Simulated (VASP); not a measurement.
# Mg3Sb2 (P1) in VASP: single point with PBE

Aim: the single point of Mg3Sb2 with PBE.

All numbers are computed with VASP 6.6.1; they aren't measurements. Logs are shortened: lines on timing, memory, paths and dates and some standing lists are left out, and cuts for length are marked.

**1. The cell of the first run**

The typed cell holds 5 atoms: a = 4.651 Å, b = 4.651 Å, c = 7.354 Å, α = 90.00°, β = 90.00°, γ = 120.00°.

**2. Single point, PBE**

File INCAR:

```
SYSTEM = Mg3Sb2
  ALGO = Normal
  EDIFF = 1E-7
  ENCUT = 520
  GGA = PE
  ISIF = 2
  ISMEAR = -1
  LASPH = .TRUE.
  LCHARG = .FALSE.
  LREAL = .FALSE.
  LWAVE = .FALSE.
  NBANDS = 16
  NELM = 100
  PREC = Accurate
  SIGMA = 0.1
```

File KPOINTS:

```
k-points
0
G
  4 4 2
  0 0 0
```

File POSCAR:

```
Mg3Sb2
1.0
    4.6513765300      0.0000003100      0.0000000000
   -2.3256880000      4.0282103900      0.0000000000
    0.0000000000      0.0000000000      7.3536810000
Mg Sb
3 2
Direct
    0.3218146910      0.6638471285      0.6500742961
    0.7011517612      0.3766252593      0.3781908679
   -0.0342081862     -0.0104214987     -0.0110018370
    0.3356734845      0.6751859095      0.2379840790
    0.6665706104      0.3188157194      0.7585698917
```

Potentials or basis: VASP PAW PBE potentials, release 64 (Mg, Sb).

The run is started by

```bash
$ cat potpaw_PBE.64/Mg/POTCAR potpaw_PBE.64/Sb/POTCAR > POTCAR
$ mpirun -np 1 vasp_std > vasp.out
```

OUTCAR:

```text
SYSTEM = Mg3Sb2
   EDIFF = 1E-7
   ENCUT = 520
   GGA = PE
   ISIF = 2
   ISMEAR = -1
   LASPH = .TRUE.
   LREAL = .FALSE.
   NELM = 100
   PREC = Accurate

 ion  position               nearest neighbor table
   1  0.322  0.664  0.650-   5 2.76   5 2.76   5 2.89   4 3.03   2 3.20   2 3.35   2 3.50   3 3.60

   2  0.701  0.377  0.378-   4 2.76   5 2.81   4 2.87   4 3.01   1 3.20   1 3.35   1 3.50
   3  0.966  0.990  0.989-   5 3.05   4 3.13   5 3.19   5 3.29   4 3.31   4 3.32   1 3.60
   4  0.336  0.675  0.238-   2 2.76   2 2.87   2 3.01   1 3.03   3 3.13   3 3.31   3 3.32
   5  0.667  0.319  0.759-   1 2.76   1 2.76   2 2.81   1 2.89   3 3.05   3 3.19   3 3.29

  LATTYP: Found a hexagonal cell.
 ALAT       =     4.6513765300
 C/A-ratio  =     1.5809687632

  Lattice vectors:

 A1 = (   4.6513765300,   0.0000003100,   0.0000000000)
 A2 = (  -2.3256880000,   4.0282103900,   0.0000000000)
 A3 = (   0.0000000000,   0.0000000000,   7.3536810000)

Analysis of symmetry for initial positions (statically):
=====================================================================
 Subroutine PRICEL returns:
 Original cell was already a primitive cell.

 Routine SETGRP: Setting up the symmetry group for a
 hexagonal supercell.

 Subroutine GETGRP returns: Found  1 space group operations
 (whereof  1 operations were pure point group operations)
 out of a pool of 24 trial point group operations.

The static configuration has the point symmetry C_1 .

Analysis of symmetry for dynamics (positions and initial velocities):
=====================================================================
 Subroutine PRICEL returns:
 Original cell was already a primitive cell.

 Routine SETGRP: Setting up the symmetry group for a
 hexagonal supercell.

 Subroutine GETGRP returns: Found  1 space group operations
 (whereof  1 operations were pure point group operations)
 out of a pool of 24 trial point group operations.

The dynamic configuration has the point symmetry C_1 .

 Subroutine INISYM returns: Found  1 space group operations
 (whereof  1 operations are pure point group operations),
 and found     1 'primitive' translations

----------------------------------------------------------------------------------------

                                     Primitive cell

  volume of cell :     137.7839

  direct lattice vectors                    reciprocal lattice vectors
     4.651376530  0.000000310  0.000000000     0.214990112  0.124124580  0.000000000
    -2.325688000  4.028210390  0.000000000    -0.000000017  0.248249189  0.000000000
     0.000000000  0.000000000  7.353681000     0.000000000  0.000000000  0.135986318

  length of vectors
     4.651376530  4.651376530  7.353681000     0.248249189  0.248249189  0.135986318

  position of ions in fractional coordinates (direct lattice)
     0.321814691  0.663847129  0.650074296
     0.701151761  0.376625259  0.378190868
     0.965791814  0.989578501  0.988998163
     0.335673484  0.675185910  0.237984079
     0.666570610  0.318815719  0.758569892

  ion indices of the primitive-cell ions
   primitive index   ion index
                 1           1
                 2           2
                 3           3
                 4           4
                 5           5

----------------------------------------------------------------------------------------

 KPOINTS: k-points

Automatic generation of k-mesh.
 Grid dimensions read from file:
 generate k-points for:    4    4    2

 Generating k-lattice:

  Cartesian coordinates                     Fractional coordinates (reciprocal lattice)
     0.053747528  0.031031145  0.000000000     0.250000000  0.000000000  0.000000000
    -0.000000004  0.062062297  0.000000000     0.000000000  0.250000000  0.000000000
     0.000000000  0.000000000  0.067993159     0.000000000  0.000000000  0.500000000

  Length of vectors
     0.062062297  0.062062297  0.067993159

  Shift w.r.t. Gamma in fractional coordinates (k-lattice)
     0.000000000  0.000000000  0.000000000

 Subroutine IBZKPT returns following result:
 ===========================================

 Found     20 irreducible k-points:

 Following reciprocal coordinates:
            Coordinates               Weight
  0.000000  0.000000  0.000000      1.000000
  0.250000  0.000000  0.000000      2.000000
  0.000000  0.250000  0.000000      2.000000
 -0.250000  0.250000  0.000000      2.000000
  0.500000  0.000000  0.000000      1.000000
  0.000000  0.500000  0.000000      1.000000
[... 12 lines left out ...]
 -0.250000  0.500000  0.500000      2.000000
  0.500000  0.250000  0.500000      2.000000
   k-points           NKPTS =     20   k-points in BZ     NKDIM =     20   number of bands    NBANDS=     16
   number of dos      NEDOS =    301   number of ions     NIONS =      5
   total plane-waves  NPLWV =  72576
   dimension x,y,z NGX =    36 NGY =   36 NGZ =   56
   dimension x,y,z NGXF=    72 NGYF=   72 NGZF=  112
   ions per type =               3   2
   NGX,Y,Z   is equivalent  to a cutoff of  12.87, 12.87, 12.66 a.u.
   NGXF,Y,Z  is equivalent  to a cutoff of  25.73, 25.73, 25.32 a.u.
 SYSTEM =  Mg3Sb2
   PREC   = accura    normal or accurate (medium, high low for compatibility)
   ISTART =      0    job   : 0-new  1-cont  2-samecut
   ICHARG =      2    charge: 1-file 2-atom 10-const
   ISPIN  =      1    spin polarized calculation?
   LNONCOLLINEAR =      F non collinear calculations
   LSORBIT =      F    spin-orbit coupling
   LASPH  =      T    aspherical Exc in radial PAW
   ENCUT  =  520.0 eV  38.22 Ry    6.18 a.u.   8.65  8.65 13.67*2*pi/ulx,y,z
   NELM   =    100;   NELMIN=  2; NELMDL= -5     # of ELM steps
   EDIFF  = 0.1E-06   stopping-criterion for ELM
   LREAL  =      F    real-space projection
   EDIFFG = 0.1E-05   stopping-criterion for IOM
   NSW    =      0    number of steps for IOM
   IBRION =     -1    ionic relax: 0-MD 1-quasi-New 2-CG
   NFREE  =      0    steps in history (QN), initial steepest desc. (CG)
   ISIF   =      2    stress and relaxation
   ISYM   =      2    0-nonsym 1-usesym 2-fastsym
   POTIM  = 0.5000    time-step for ionic-motion
   TEBEG  =    0.0;   TEEND  =   0.0 temperature during run
   PSTRESS=    0.0 pullay stress
   NELECT =      16.0000    total number of electrons
   NUPDOWN=      -1.0000    fix difference up-down
   EMIN   =  10.00;   EMAX   =-10.00  energy-range for DOS
   EFERMI =   0.00;   METHOD = LEGACY
   ISMEAR =    -1;   SIGMA  =   0.10  broadening in eV -4-tet -1-fermi 0-gaus
   EFERMI_NEDOS =   21; number of points for ismear=-14 and -15
   IALGO  =     38    algorithm
   IMIX   =      4    mixing-type and parameters
     AMIX     =   0.40;   BMIX     =  1.00
     AMIX_MAG =   1.60;   BMIX_MAG =  1.00
  volume/ion in A,a.u.               =      27.56       185.96
  Fermi-wavevector in a.u.,A,eV,Ry     =   0.798697  1.509318  8.679385  0.637917
  Thomas-Fermi vector in A             =   1.905658
   LORBIT       =      0    0 simple, 1 ext, 2 COOP (PROOUT), +10 PAW based schemes
   GGA     = PE    functional components
   LHFCALC =     F    Hartree Fock is set to
   AEXX    =    0.0000 exact exchange contribution
   IVDW    =     0    specifies the selected vdW correction
   LEPSILON=     F    determine dielectric tensor
   LRPA    =     F    only Hartree local field effects (RPA)
 non-spin polarized calculation
  energy-cutoff  :      520.00
  volume of cell :      137.78
 maximum number of plane-waves:      3760
 NGX is ok and might be reduce to    36
   NGX = 17   NGY = 17   NGZ = 27

 number of electron      16.0000000 magnetization

 Free energy of the ion-electron system (eV)
  ---------------------------------------------------
  ext. energy  EPLUGINS =         0.00000000
  ---------------------------------------------------
  free energy    TOTEN  =       -14.32602208 eV

  energy without entropy =      -14.30938886  energy(sigma->0) =      -14.31770547

 E-fermi :   4.1377     XC(G=0):  -8.5859

 val. band max:        4.0353041989   @ k =   0.0000   0.0000   0.0000
 cond. band min:       4.3292199897   @ k =   0.0000   0.5000   0.5000
 fundamental gap:      0.2939157907
 Fermi energy:         4.1376989617

 k-point     1 :       0.0000    0.0000    0.0000
  band No.  band energies     occupation
      1      -6.0806      2.00000
      2      -4.8369      2.00000
      3      -0.6334      2.00000
      4       2.8000      2.00000
      5       2.8949      1.99999
      6       3.6043      1.99040
[... 8 lines left out ...]
     15       8.2095      0.00000
     16       8.8399      0.00000

 k-point     2 :       0.2500    0.0000    0.0000
  band No.  band energies     occupation
      1      -5.7120      2.00000
      2      -4.6325      2.00000
      3      -0.1254      2.00000
      4       0.7073      2.00000
      5       1.6118      2.00000
      6       2.2340      2.00000
[... 8 lines left out ...]
     15       8.5457      0.00000
     16       8.9195      0.00000

 k-point     3 :       0.0000    0.2500    0.0000
  band No.  band energies     occupation
      1      -5.7123      2.00000
      2      -4.6462      2.00000
      3      -0.1490      2.00000
      4       0.7667      2.00000
      5       1.7826      2.00000
      6       2.2041      2.00000
[... 8 lines left out ...]
     15       8.6658      0.00000
     16       8.7348      0.00000

 k-point     4 :      -0.2500    0.2500    0.0000
  band No.  band energies     occupation
      1      -5.7171      2.00000
      2      -4.6328      2.00000
      3      -0.1443      2.00000
      4       0.7258      2.00000
      5       1.7183      2.00000
      6       2.1995      2.00000
[... 8 lines left out ...]
     15       8.5655      0.00000
     16       8.9074      0.00000
[... 248 lines left out ...]
 k-point    18 :       0.2500    0.2500    0.5000
  band No.  band energies     occupation
      1      -5.1037      2.00000
      2      -4.5652      2.00000
      3      -0.3696      2.00000
      4       0.0646      2.00000
      5       0.8899      2.00000
      6       1.4641      2.00000
[... 8 lines left out ...]
     15       8.5158      0.00000
     16       8.8771      0.00000

 k-point    19 :      -0.2500    0.5000    0.5000
  band No.  band energies     occupation
      1      -5.1043      2.00000
      2      -4.5779      2.00000
      3      -0.3690      2.00000
      4       0.2104      2.00000
      5       0.8672      2.00000
      6       1.3347      2.00000
[... 8 lines left out ...]
     15       8.5633      0.00000
     16       8.7723      0.00000

 k-point    20 :       0.5000    0.2500    0.5000
  band No.  band energies     occupation
      1      -5.1080      2.00000
      2      -4.5563      2.00000
      3      -0.3203      2.00000
      4       0.0404      2.00000
      5       0.7989      2.00000
      6       1.5170      2.00000
[... 8 lines left out ...]
     15       8.4907      0.00000
     16       8.8705      0.00000

------------------------ aborting loop because EDIFF is reached ----------------------------------------

  FORCE on cell =-STRESS in cart. coord.  units (eV):
  Direction    XX          YY          ZZ          XY          YZ          ZX
  --------------------------------------------------------------------------------------
  -------------------------------------------------------------------------------------
  Total        0.1666125     -0.5361711     -0.3578262      0.6895747     -0.1347702     -0.3573052
  in kB        1.9374019     -6.2347000     -4.1608711      8.0185054     -1.5671337     -4.1548124
  external PRESSURE =      -2.8193897 kB  Pullay stress =       0.0000000 kB

 VOLUME and BASIS-vectors are now :
 -----------------------------------------------------------------------------
  energy-cutoff  :      520.00
  volume of cell :      137.78
      direct lattice vectors                 reciprocal lattice vectors
     4.651376530  0.000000310  0.000000000     0.214990112  0.124124580  0.000000000
    -2.325688000  4.028210390  0.000000000    -0.000000017  0.248249189  0.000000000
     0.000000000  0.000000000  7.353681000     0.000000000  0.000000000  0.135986318

 POSITION                                       TOTAL-FORCE (eV/Angst)
 -----------------------------------------------------------------------------------
     -0.04702      2.67412      4.78044         0.325940     -0.096448     -0.405410
      2.38541      1.51713      2.78109        -0.336831     -0.468777     -0.546590
      2.19081      3.98623      7.27278         0.084020      0.017243      0.411245
     -0.00893      2.71979      1.75006         0.236528      0.305167     -0.244888
      2.35900      1.28426      5.57828        -0.309657      0.242815      0.785643
 -----------------------------------------------------------------------------------
    total drift:                               -0.000059     -0.000079      0.000274

  FREE ENERGIE OF THE ION-ELECTRON SYSTEM (eV)
  ---------------------------------------------------
  free  energy   TOTEN  =       -14.3260220817 eV

  energy  without entropy=      -14.3093888648  energy(sigma->0) =      -14.31770547
```

Run time: 51 s. Hardware: 1 thread of AMD EPYC 7R43 (Zen 3), shared host; peak memory 0.2 GiB.

What came out:

```yaml
Free_energy: -14.3260 eV
Pressure: -0.3 GPa
Largest_force: 0.879 eV/Å
Band_gap_on_the_k_mesh: 0.29 eV, indirect (least direct gap 0.78 eV)
```

Forces on the atoms (eV/Å):
```
Mg   0.326 -0.096 -0.405
Mg  -0.337 -0.469 -0.547
Mg   0.084  0.017  0.411
Sb   0.237  0.305 -0.245
Sb  -0.310  0.243  0.786
```

Stress tensor (GPa, compression positive):
```
 0.19  0.80 -0.42
 0.80 -0.62 -0.16
-0.42 -0.16 -0.42
```

Caveat: the k points lie up to 0.43 Å⁻¹ apart; spin-orbit coupling is left out, which moves the levels of the heavy elements. A k mesh can miss the band edges.
